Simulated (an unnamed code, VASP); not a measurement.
## HfTi3O8: VASP beside the unnamed code

The input INCAR:

```
SYSTEM = HfTi3O8
ALGO = Normal ; EDIFF = 1E-6
ENCUT = 520 ; GGA = PE
ISIF = 2 ; ISMEAR = 0
ISPIN = 2 ; LASPH = .True.
LCHARG = .True. ; LELF = .True.
LMAXMIX = 4 ; LORBIT = 11
LREAL = .False. ; LVHAR = .True.
LWAVE = .False. ; MAGMOM = 0 1 1 1 0 0 0 0 0 0 0 0
NBANDS = 63 ; NELM = 150
PREC = Accurate ; SIGMA = 0.1
```

The input KPOINTS:

```
k-points
0
Gamma
  4 4 4
  0 0 0
```

File POSCAR:

```
HfTi3O8
1.0
    3.3332647200     -3.3332647200      0.0000000000
    3.3332647200      3.3332647200      0.0000000000
    0.0000000000      0.0000000000      6.0725178900
Hf Ti O
1 3 8
Direct
    0.5000000000      0.5000000000      0.0000000000
    0.0000000000      0.0000000000      0.7500000000
    0.0000000000      0.0000000000      0.2500000000
    0.5000000000      0.5000000000      0.5000000000
    0.6940000100      0.3059999900      0.7500000000
    0.6940000100      0.3059999900      0.2500000000
    0.1940000100      0.1940000100      0.0000000000
    0.1940000100      0.1940000100      0.5000000000
    0.3059999900      0.6940000100      0.7500000000
    0.3059999900      0.6940000100      0.2500000000
    0.8059999900      0.8059999900      0.0000000000
    0.8059999900      0.8059999900      0.5000000000
```

Input for the unnamed code:

```yaml
crystal:
  lattice:
    - [3.33326472, -3.33326472, 0.0]
    - [3.33326472, 3.33326472, 0.0]
    - [0.0, 0.0, 6.07251789]
  atoms:
    - { symbol: Hf, position: [0.5, 0.5, 0.0] }
    - { symbol: Ti, position: [0.0, 0.0, 0.75], spin: 1.0 }
    - { symbol: Ti, position: [0.0, 0.0, 0.25], spin: 1.0 }
    - { symbol: Ti, position: [0.5, 0.5, 0.5], spin: 1.0 }
    - { symbol: O, position: [0.69400001, 0.30599999, 0.75] }
    - { symbol: O, position: [0.69400001, 0.30599999, 0.25] }
    - { symbol: O, position: [0.19400001, 0.19400001, 0.0] }
    - { symbol: O, position: [0.19400001, 0.19400001, 0.5] }
    - { symbol: O, position: [0.30599999, 0.69400001, 0.75] }
    - { symbol: O, position: [0.30599999, 0.69400001, 0.25] }
    - { symbol: O, position: [0.80599999, 0.80599999, 0.0] }
    - { symbol: O, position: [0.80599999, 0.80599999, 0.5] }
basis:
  ecutwfc: 420
kpoints:
  mp_grid: { grid: [4, 4, 4] }
hamiltonian:
  xc: pbe
scf:
  occupations: { method: gaussian, width: 0.1 }
  lower_state_search: "off"
output:
  forces: true
  stress: true
  eigenvalues: true
  populations: true
magnetization:
  spin_polarized: true
```

Alike in both runs: task single point; functional PBE; k mesh 4 × 4 × 4; occupations gaussian, width 0.1 eV; collinear spin.

|  | VASP | unnamed code |
| --- | --- | --- |
| version | VASP 6.6.1 | unnamed code |
| potentials or method | VASP PAW PBE potentials, release 64 (Hf_pv, Ti_sv, O) | scalar-relativistic, plane waves, PAW |
| plane-wave cutoff (eV) | 520 | 420 |
| valence electrons in the cell | 94 | 110 |

The unnamed code gave:

```
gap on the k mesh at the Fermi level (eV)                     : 1.87
least direct gap on the mesh (eV)                             : 1.94
pressure (GPa)                                                : 1.5
traceless stress, the component that is largest in VASP (GPa) : -1.45
rms of the force components (eV/Å)                            : 0.922
net moment per atom (μB)                                      : 0.00
```

What did VASP give for the same quantities?

gap on the k mesh at the Fermi level (eV): 1.83; least direct gap on the mesh (eV): 1.91; pressure (GPa): 1.1; traceless stress, the component that is largest in VASP (GPa): -1.45; rms of the force components (eV/Å): 0.850; net moment per atom (μB): 0.00.

Atom by atom the forces differ by 0.073 eV/Å (rms over components). VASP's potentials hold 94 valence electrons a cell and the unnamed code's 110, so a difference there can come from the potentials and not from the codes. The unnamed code's warnings: seeded moment not kept.

Spin-orbit coupling is off throughout.

Run times:

|  | VASP | unnamed code |
| --- | --- | --- |
| wall time | not given | 99 s |
| run on | 1 core | 1 thread |
| processor | Intel Xeon Platinum 8259CL (Skylake/Cascade Lake) | Intel Xeon at 2.5 GHz (Skylake/Cascade Lake) |
| launch command | `mpirun -np 1 vasp_std > vasp.out` | `dft run input.yaml --threads 1 --pin off --max-ram 2560MiB --backend cpu --events-out ev --progress --plain --runs-dir out` |

Each run was timed once on a shared host, so it is rough. A run may also have computed things that aren't shown. The unnamed code was a development build. These times show the scale of the cost.
